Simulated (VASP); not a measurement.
Wanted: the native input for a VASP 6.6.1 run.

```yaml
Task: single point
Functional: PBE
Dispersion: D3(BJ)
Potentials_or_basis: VASP PAW PBE potentials, release 64 (Zr_sv, O)
Cutoff: 520 eV
k_mesh: 9 × 9 × 1
Occupations: gaussian, width 0.02 eV
Spin: no spin polarisation
Dipole_correction: yes
Further_INCAR_settings: ALGO = Normal; EDIFF = 1e-06; NBANDS = 19; NELMDL = -8
```

The structure of ZrO2 lies in POSCAR:

```
ZrO2
1.0
    3.2660000000      0.0000000000      0.0000000000
   -1.6330000000      2.8284389688      0.0000000000
    0.0000000000      0.0000000000     32.0000000000
Zr O
1 2
Direct
    0.0000000000      0.0000000000      0.5000000000
    0.3333333333      0.6666666667      0.5310156250
    0.6666666667      0.3333333333      0.4689843750
```

These files were run (other wordings do the same):

INCAR

```
SYSTEM = ZrO2
PREC     = Accurate       ! precision mode
ENCUT    = 520            ! plane-wave cutoff, eV
EDIFF    = 1E-6           ! SCF threshold, eV
ISMEAR   = 0              ! smearing method
SIGMA    = 0.02           ! smearing width, eV
LREAL    = .False.        ! projectors in reciprocal space
LASPH    = .True.         ! aspherical terms in the spheres
NELM     = 120            ! most SCF steps
ALGO     = Normal         ! electronic algorithm
ISIF     = 2              ! what is computed and relaxed
LWAVE    = .False.        ! write WAVECAR
LCHARG   = .False.        ! write CHGCAR
LDIPOL   = .True.       
IDIPOL   = 3            
DIPOL    = 0.5 0.5 0.500
GGA      = PE             ! functional
IVDW     = 12             ! dispersion correction
NBANDS   = 19             ! bands
GGA_COMPAT= .False.      
NELMDL   = -8
```

KPOINTS

```
Automatic mesh
0
Gamma
  9 9 1
  0 0 0
```

Potentials or basis: VASP PAW PBE potentials, release 64 (Zr_sv, O).

Launch:

```sh
$ cat potpaw_PBE.64/Zr_sv/POTCAR potpaw_PBE.64/O/POTCAR > POTCAR
$ mpirun -np 1 vasp_std > vasp.out
```

It gave:

The largest force is 0.378 eV/Å. The band gap on the k mesh is 4.46 eV (least direct gap 4.64 eV) and the dispersion energy per atom is -0.120 eV.

It took 2.3 min on 1 thread of Intel Xeon 8481C, on a shared host, peak memory 0.37 GiB.
